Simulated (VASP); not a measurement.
# B (Im-3m) in VASP: single point with revPBE

Aim: the single point of B with revPBE.

Everything below comes from runs of VASP 6.6.1. Logs are shortened: lines on timing, memory, paths and dates and some standing lists are left out, and cuts for length are marked.

### 1 The cell of the first run

The structure is cubic, space group Im-3m (No. 229). The conventional cell has a = 4.936 Å, b = 4.936 Å, c = 4.936 Å, α = 90.00°, β = 90.00°, γ = 90.00°. B (site symmetry -4m2) has 4 B at 1.75 Å within 2.3 Å.

This isn't the form of B at room conditions, which is rhombohedral.

### 2 Single point, revPBE

Input file INCAR:

```
SYSTEM = B
ALGO     = Normal         ! electronic algorithm
EDIFF    = 1E-6           ! SCF threshold, eV
ENCUT    = 500            ! plane-wave cutoff, eV
GGA      = RE             ! functional
GGA_COMPAT= .False.      
ISIF     = 2              ! what is computed and relaxed
ISMEAR   = -1             ! smearing method
LASPH    = .True.         ! aspherical terms in the spheres
LCHARG   = .True.         ! write CHGCAR
LELF     = .True.         ! ELF
LREAL    = .False.        ! projectors in reciprocal space
LVHAR    = .True.       
LWAVE    = .False.        ! write WAVECAR
NBANDS   = 18             ! bands
NELM     = 120            ! most SCF steps
PREC     = Accurate       ! precision mode
SIGMA    = 0.1            ! smearing width, eV
```

Input file KPOINTS:

```
k-points
0
Gamma
  12 12 12
  0 0 0
```

Input file POSCAR:

```
B
1.0
   -2.4681681418      2.4681681418      2.4681681418
    2.4681681418     -2.4681681418      2.4681681418
    2.4681681418      2.4681681418     -2.4681681418
B
6
Direct
    0.5000000000      0.7500000000      0.2500000000
    0.7500000000      0.2500000000      0.5000000000
    0.7500000000      0.5000000000      0.2500000000
    0.5000000000      0.2500000000      0.7500000000
    0.2500000000      0.7500000000      0.5000000000
    0.2500000000      0.5000000000      0.7500000000
```

Potentials or basis: VASP PAW PBE potentials, release 64 (B).

Run with:

```bash
$ cat potpaw_PBE.64/B/POTCAR > POTCAR
$ mpirun -np 1 vasp_std > vasp.out
```

OUTCAR:

```text
SYSTEM = B
   EDIFF = 1E-6
   ENCUT = 500
   GGA = RE
   ISIF = 2
   ISMEAR = -1
   LASPH = .True.
   LREAL = .False.
   NELM = 120
   PREC = Accurate

 ion  position               nearest neighbor table
   1  0.500  0.750  0.250-   3 1.75   5 1.75   6 1.75   2 1.75
   2  0.750  0.250  0.500-   3 1.75   4 1.75   6 1.75   1 1.75
   3  0.750  0.500  0.250-   1 1.75   2 1.75   4 1.75   5 1.75
   4  0.500  0.250  0.750-   2 1.75   3 1.75   6 1.75   5 1.75
   5  0.250  0.750  0.500-   1 1.75   6 1.75   4 1.75   3 1.75
   6  0.250  0.500  0.750-   1 1.75   4 1.75   5 1.75   2 1.75

  LATTYP: Found a body centered cubic cell.
 ALAT       =     4.9363362836

  Lattice vectors:

 A1 = (  -2.4681681418,   2.4681681418,   2.4681681418)
 A2 = (   2.4681681418,  -2.4681681418,   2.4681681418)
 A3 = (   2.4681681418,   2.4681681418,  -2.4681681418)

Analysis of symmetry for initial positions (statically):
=====================================================================
 Subroutine PRICEL returns:
 Original cell was already a primitive cell.

 Routine SETGRP: Setting up the symmetry group for a
 body centered cubic supercell.

 Subroutine GETGRP returns: Found 48 space group operations
 (whereof 48 operations were pure point group operations)
 out of a pool of 48 trial point group operations.

The static configuration has the point symmetry O_h .

Analysis of symmetry for dynamics (positions and initial velocities):
=====================================================================
 Subroutine PRICEL returns:
 Original cell was already a primitive cell.

 Routine SETGRP: Setting up the symmetry group for a
 body centered cubic supercell.

 Subroutine GETGRP returns: Found 48 space group operations
 (whereof 48 operations were pure point group operations)
 out of a pool of 48 trial point group operations.

The dynamic configuration has the point symmetry O_h .

 Subroutine INISYM returns: Found 48 space group operations
 (whereof 48 operations are pure point group operations),
 and found     1 'primitive' translations

----------------------------------------------------------------------------------------

                                     Primitive cell

  volume of cell :      60.1429

  direct lattice vectors                    reciprocal lattice vectors
    -2.468168142  2.468168142  2.468168142     0.000000000  0.202579391  0.202579391
     2.468168142 -2.468168142  2.468168142     0.202579391  0.000000000  0.202579391
     2.468168142  2.468168142 -2.468168142     0.202579391  0.202579391  0.000000000

  length of vectors
     4.274992623  4.274992623  4.274992623     0.286490523  0.286490523  0.286490523

  position of ions in fractional coordinates (direct lattice)
     0.500000000  0.750000000  0.250000000
     0.750000000  0.250000000  0.500000000
     0.750000000  0.500000000  0.250000000
     0.500000000  0.250000000  0.750000000
     0.250000000  0.750000000  0.500000000
     0.250000000  0.500000000  0.750000000

  ion indices of the primitive-cell ions
   primitive index   ion index
                 1           1
                 2           2
                 3           3
                 4           4
                 5           5
                 6           6

----------------------------------------------------------------------------------------

 KPOINTS: k-points

Automatic generation of k-mesh.
 Grid dimensions read from file:
 generate k-points for:   12   12   12

 Generating k-lattice:

  Cartesian coordinates                     Fractional coordinates (reciprocal lattice)
     0.000000000  0.016881616  0.016881616     0.083333333  0.000000000  0.000000000
     0.016881616  0.000000000  0.016881616     0.000000000  0.083333333  0.000000000
     0.016881616  0.016881616  0.000000000     0.000000000  0.000000000  0.083333333

  Length of vectors
     0.023874210  0.023874210  0.023874210

  Shift w.r.t. Gamma in fractional coordinates (k-lattice)
     0.000000000  0.000000000  0.000000000

 Subroutine IBZKPT returns following result:
 ===========================================

 Found     72 irreducible k-points:

 Following reciprocal coordinates:
            Coordinates               Weight
  0.000000  0.000000  0.000000      1.000000
  0.083333  0.000000  0.000000     12.000000
  0.166667  0.000000  0.000000     12.000000
  0.250000  0.000000  0.000000     12.000000
  0.333333  0.000000  0.000000     12.000000
  0.416667  0.000000  0.000000     12.000000
[... 16 lines left out ...]
  0.333333  0.083333  0.083333     24.000000
  0.416667  0.083333  0.083333     12.000000
 [... further k-points ...]
   k-points           NKPTS =     72   k-points in BZ     NKDIM =     72   number of bands    NBANDS=     18
   number of dos      NEDOS =    301   number of ions     NIONS =      6
   total plane-waves  NPLWV =  32768
   dimension x,y,z NGX =    32 NGY =   32 NGZ =   32
   dimension x,y,z NGXF=    64 NGYF=   64 NGZF=   64
   ions per type =               6
   NGX,Y,Z   is equivalent  to a cutoff of  12.44, 12.44, 12.44 a.u.
   NGXF,Y,Z  is equivalent  to a cutoff of  24.89, 24.89, 24.89 a.u.
 SYSTEM =  B
   PREC   = accura    normal or accurate (medium, high low for compatibility)
   ISTART =      0    job   : 0-new  1-cont  2-samecut
   ICHARG =      2    charge: 1-file 2-atom 10-const
   ISPIN  =      1    spin polarized calculation?
   LNONCOLLINEAR =      F non collinear calculations
   LSORBIT =      F    spin-orbit coupling
   LASPH  =      T    aspherical Exc in radial PAW
   ENCUT  =  500.0 eV  36.75 Ry    6.06 a.u.   7.79  7.79  7.79*2*pi/ulx,y,z
   NELM   =    120;   NELMIN=  2; NELMDL= -5     # of ELM steps
   EDIFF  = 0.1E-05   stopping-criterion for ELM
   LREAL  =      F    real-space projection
   EDIFFG = 0.1E-04   stopping-criterion for IOM
   NSW    =      0    number of steps for IOM
   IBRION =     -1    ionic relax: 0-MD 1-quasi-New 2-CG
   NFREE  =      0    steps in history (QN), initial steepest desc. (CG)
   ISIF   =      2    stress and relaxation
   ISYM   =      2    0-nonsym 1-usesym 2-fastsym
   POTIM  = 0.5000    time-step for ionic-motion
   TEBEG  =    0.0;   TEEND  =   0.0 temperature during run
   PSTRESS=    0.0 pullay stress
   NELECT =      18.0000    total number of electrons
   NUPDOWN=      -1.0000    fix difference up-down
   EMIN   =  10.00;   EMAX   =-10.00  energy-range for DOS
   EFERMI =   0.00;   METHOD = LEGACY
   ISMEAR =    -1;   SIGMA  =   0.10  broadening in eV -4-tet -1-fermi 0-gaus
   EFERMI_NEDOS =   21; number of points for ismear=-14 and -15
   IALGO  =     38    algorithm
   IMIX   =      4    mixing-type and parameters
     AMIX     =   0.40;   BMIX     =  1.00
     AMIX_MAG =   1.60;   BMIX_MAG =  1.00
  volume/ion in A,a.u.               =      10.02        67.64
  Fermi-wavevector in a.u.,A,eV,Ry     =   1.095059  2.069362 16.315489  1.199155
  Thomas-Fermi vector in A             =   2.231376
   LORBIT       =      0    0 simple, 1 ext, 2 COOP (PROOUT), +10 PAW based schemes
   GGA     = RE    functional components
   LHFCALC =     F    Hartree Fock is set to
   AEXX    =    0.0000 exact exchange contribution
   IVDW    =     0    specifies the selected vdW correction
   LEPSILON=     F    determine dielectric tensor
   LRPA    =     F    only Hartree local field effects (RPA)
 non-spin polarized calculation
  energy-cutoff  :      500.00
  volume of cell :       60.14
 maximum number of plane-waves:      1566
   NGX = 15   NGY = 15   NGZ = 15

 number of electron      17.9999999 magnetization

 Free energy of the ion-electron system (eV)
  ---------------------------------------------------
  ext. energy  EPLUGINS =         0.00000000
  ---------------------------------------------------
  free energy    TOTEN  =       -32.87055575 eV

  energy without entropy =      -32.79451727  energy(sigma->0) =      -32.83253651

 E-fermi :   2.5594     XC(G=0):  -9.8262

 val. band max:        2.5386410704   @ k =  -0.4167   0.4167   0.3333
 cond. band min:       2.5701135863   @ k =   0.1667   0.1667   0.0000
 fundamental gap:      0.0314725159
 Fermi energy:         2.5593995054

 k-point     1 :       0.0000    0.0000    0.0000
  band No.  band energies     occupation
      1     -10.1560      2.00000
      2      -4.1136      2.00000
      3      -4.1136      2.00000
      4      -1.5608      2.00000
      5      -1.5608      2.00000
      6      -1.5608      2.00000
[... 10 lines left out ...]
     17      15.7812      0.00000
     18      15.7815      0.00000

 k-point     2 :       0.0833    0.0000    0.0000
  band No.  band energies     occupation
      1     -10.0968      2.00000
      2      -4.3526      2.00000
      3      -4.2021      2.00000
      4      -1.7209      2.00000
      5      -1.4630      2.00000
      6      -1.4188      2.00000
[... 10 lines left out ...]
     17      15.8432      0.00000
     18      15.9356      0.00000

 k-point     3 :       0.1667    0.0000    0.0000
  band No.  band energies     occupation
      1      -9.9203      2.00000
      2      -4.9395      2.00000
      3      -4.4101      2.00000
      4      -2.0552      2.00000
      5      -1.2726      2.00000
      6      -1.0532      2.00000
[... 10 lines left out ...]
     17      15.4962      0.00000
     18      15.7125      0.00000

 k-point     4 :       0.2500    0.0000    0.0000
  band No.  band energies     occupation
      1      -9.6310      2.00000
      2      -5.6793      2.00000
      3      -4.6429      2.00000
      4      -2.3913      2.00000
      5      -1.1235      2.00000
      6      -0.5684      2.00000
[... 10 lines left out ...]
     17      14.5279      0.00000
     18      14.9181      0.00000

 k-point     5 :       0.3333    0.0000    0.0000
  band No.  band energies     occupation
      1      -9.2400      2.00000
      2      -6.4469      2.00000
      3      -4.8387      2.00000
      4      -2.6562      2.00000
      5      -1.0576      2.00000
      6      -0.6751      2.00000
[... 10 lines left out ...]
     17      13.4230      0.00000
     18      14.0912      0.00000

 k-point     6 :       0.4167    0.0000    0.0000
  band No.  band energies     occupation
      1      -8.7841      2.00000
      2      -7.1473      2.00000
      3      -4.9658      2.00000
      4      -2.8222      2.00000
      5      -1.0456      2.00000
      6      -0.8577      2.00000
[... 307 lines left out ...]
 k-point    21 :       0.1667    0.0833    0.0833
  band No.  band energies     occupation
      1      -9.5165      2.00000
      2      -5.6836      2.00000
      3      -5.2287      2.00000
      4      -1.6100      2.00000
      5      -1.2217      2.00000
      6      -0.8258      2.00000
[... 10 lines left out ...]
     17      13.8281      0.00000
     18      14.0328      0.00000

 k-point    22 :       0.2500    0.0833    0.0833
  band No.  band energies     occupation
      1      -9.1277      2.00000
      2      -6.4258      2.00000
      3      -5.4448      2.00000
      4      -1.8503      2.00000
      5      -1.5735      2.00000
      6      -0.4434      2.00000
[... 10 lines left out ...]
     17      13.0540      0.00000
     18      13.9324      0.00000

 k-point    23 :       0.3333    0.0833    0.0833
  band No.  band energies     occupation
      1      -8.6712      2.00000
      2      -7.1114      2.00000
      3      -5.5841      2.00000
      4      -2.0014      2.00000
      5      -1.7976      2.00000
      6      -0.1315      2.00000
[... 10 lines left out ...]
     17      12.3353      0.00000
     18      14.2002      0.00000

 k-point    24 :       0.4167    0.0833    0.0833
  band No.  band energies     occupation
      1      -8.3614      2.00000
      2      -7.5002      2.00000
      3      -5.6319      2.00000
      4      -2.0528      2.00000
      5      -1.8727      2.00000
      6      -0.0060      2.00000
[... 10 lines left out ...]
     17      11.9688      0.00000
     18      13.7086      0.00000

 [... further k-points ...]
[... 5 lines left out ...]
  --------------------------------------------------------------------------------------
  -------------------------------------------------------------------------------------
  Total        0.8114587      0.8114587      0.8114587      0.0000000      0.0000000      0.0000000
  in kB       21.6168676     21.6168676     21.6168676      0.0000000      0.0000000      0.0000000
  external PRESSURE =      21.6168676 kB  Pullay stress =       0.0000000 kB

 VOLUME and BASIS-vectors are now :
 -----------------------------------------------------------------------------
  energy-cutoff  :      500.00
  volume of cell :       60.14
      direct lattice vectors                 reciprocal lattice vectors
    -2.468168142  2.468168142  2.468168142     0.000000000  0.202579391  0.202579391
     2.468168142 -2.468168142  2.468168142     0.202579391  0.000000000  0.202579391
     2.468168142  2.468168142 -2.468168142     0.202579391  0.202579391  0.000000000

 POSITION                                       TOTAL-FORCE (eV/Angst)
 -----------------------------------------------------------------------------------
      1.23408     -0.00000      2.46817        -0.000000      0.000000      0.000000
     -0.00000      2.46817      1.23408        -0.000000     -0.000000     -0.000000
     -0.00000      1.23408      2.46817         0.000000      0.000000      0.000000
      1.23408      2.46817      0.00000        -0.000000     -0.000000     -0.000000
      2.46817     -0.00000      1.23408         0.000000     -0.000000     -0.000000
      2.46817      1.23408      0.00000         0.000000      0.000000      0.000000
 -----------------------------------------------------------------------------------
    total drift:                               -0.000000     -0.000000      0.000000

  FREE ENERGIE OF THE ION-ELECTRON SYSTEM (eV)
  ---------------------------------------------------
  free  energy   TOTEN  =       -32.8705557456 eV

  energy  without entropy=      -32.7945172686  energy(sigma->0) =      -32.83253651
```

It took 50 s on 1 thread of Intel Xeon (Emerald Rapids), shared host; peak memory 0.2 GiB.

Results:

```
Free energy            : -32.8706 eV
Pressure               : 2.2 GPa
Band gap on the k mesh : zero (bands 9 and 10 overlap by 2.19 eV)
```

Levels at points of the mesh, in eV from the Fermi level:
```
           k point  band 5  band 6  band 7  band 8  band 9  band 10  band 11  band 12  band 13  band 14
(0.00, 0.00, 0.00)   -4.12   -4.12   -1.90   -1.90   -1.90    -0.48    -0.48    -0.48     7.04     7.04
(0.50, 0.00, 0.00)   -3.61   -3.48   -1.86   -1.63   -1.04     0.45     1.07     2.23     7.17     7.45
(0.50, 0.50, 0.50)   -6.98   -6.24    0.04    0.04    0.04     3.59     3.59     3.59     6.88     6.88
```

Caveat: the PAW data sets were made with another functional, which shifts forces and pressure a little.

The gap in the log of VASP goes by the Fermi energy; the results here count the filled bands.